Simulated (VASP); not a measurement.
Crystal: SiRu.

```
Si Ru
1.0
     2.91612    0.00000    0.00000
     0.00000    2.91612    0.00000
     0.00000    0.00000    2.91612
Si Ru
1 1
Direct
  0.50000 0.50000 0.50000
  0.00000 0.00000 0.00000
```

Base run:

```yaml
Program: VASP 6.6.1
Functional: PBE
Potentials_or_basis: VASP PAW PBE potentials, release 64 (Si, Ru_pv)
Cutoff: 500 eV
k_mesh: 12 × 12 × 12
Occupations: gaussian, width 0.05 eV
Spin: no spin polarisation
```

Its results: band gap on the k mesh zero (bands 9 and 10 overlap by 0.86 eV); pressure 5.5 GPa.

Problem. The run is repeated on the same cell with these changes: functional from PBE to LDA; potentials or basis from VASP PAW PBE potentials, release 64 (Si, Ru_pv) to VASP PAW LDA potentials, release 64 (Si, Ru_pv). What comes out?

Solution. Band gap on the k mesh zero (bands 9 and 10 overlap by 0.87 eV); pressure -5.7 GPa.

Caveats: the cell stands under pressure (at least some runs); the cell stands under tension (at least some runs).

Wall time of the runs with 2 atoms in the input: LDA single point, 10 s; PBE single point, 10 s. They ran on one MPI rank of AMD EPYC 9R45 (Zen 5). Launch command: `mpirun -np 1 vasp_std > vasp.out`. Each time covers all that its run computed. The hosts were shared with other jobs, which can slow a run.
